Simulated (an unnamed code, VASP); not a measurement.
# One calculation of CoPtO2, two programs

```
Co Pt O
1.0
     2.85479    0.00000    0.00000
    -1.42739    2.47232    0.00000
     1.07300    0.00000   17.88325
Co Pt O
3 3 6
Direct
  0.66667 0.33333 0.83333
  0.33333 0.66667 0.16667
  0.00000 0.00000 0.50000
  0.00000 0.00000 0.00000
  0.66667 0.33333 0.33333
  0.33333 0.66667 0.66667
  0.98608 0.99985 0.88769
  0.34726 0.66681 0.77898
  0.65274 0.33319 0.22102
  0.01392 0.00015 0.11231
  0.31941 0.66652 0.55435
  0.68059 0.33348 0.44565
```

Change from the starting cell: shear of c along a, cell held, atoms relaxed: +6.0 %.

Alike in both runs: functional PBE; k mesh 12 × 12 × 2; occupations gaussian, width 0.1 eV; no spin polarisation.

The unnamed code relaxed the structure, and its values are those at the end. VASP's run is a single point on that final structure, the one shown.

```csv
,VASP,unnamed code
version,VASP 6.6.1,unnamed code
potentials or method,"VASP PAW PBE potentials, release 64 (Co, Pt, O), cutoff 520 eV","scalar-relativistic, plane waves, PAW"
valence electrons in the cell,93,141
```

The unnamed code gave:

| Item | Value |
| --- | --- |
| gap on the k mesh at the Fermi level (eV) | none |
| pressure (GPa) | 0.1 |
| rms of the force components (eV/Å) | 0.001 |

Task: Which values does VASP return?

Result: gap on the k mesh at the Fermi level (eV): none; pressure (GPa): 0.2; rms of the force components (eV/Å): 0.007.

A gap of «none» marks a metal or a gap that the smearing closes. VASP's potentials hold 93 valence electrons a cell and the unnamed code's 141, so a difference there can come from the potentials and not from the codes. The unnamed code's warnings: stress scf threshold loose.

Spin-orbit coupling is off throughout.

Cost of the runs:

|  | unnamed code | VASP |
| --- | --- | --- |
| wall time | 281 s | not given |
| run on | 1 thread | 1 core |
| processor | Arm Neoverse V2 | AMD EPYC 9R45 (Zen 5) |
| launch command | `dft run input.yaml --threads 1 --pin off --max-ram 2560MiB --backend cpu --events-out ev --progress --plain --runs-dir out` | `mpirun -np 1 vasp_std > vasp.out` |

Each run was timed once on a shared host, so it is rough. The unnamed code's time covers its whole relaxation, of 4 steps. The unnamed code was a development build. These times show the scale of the cost.
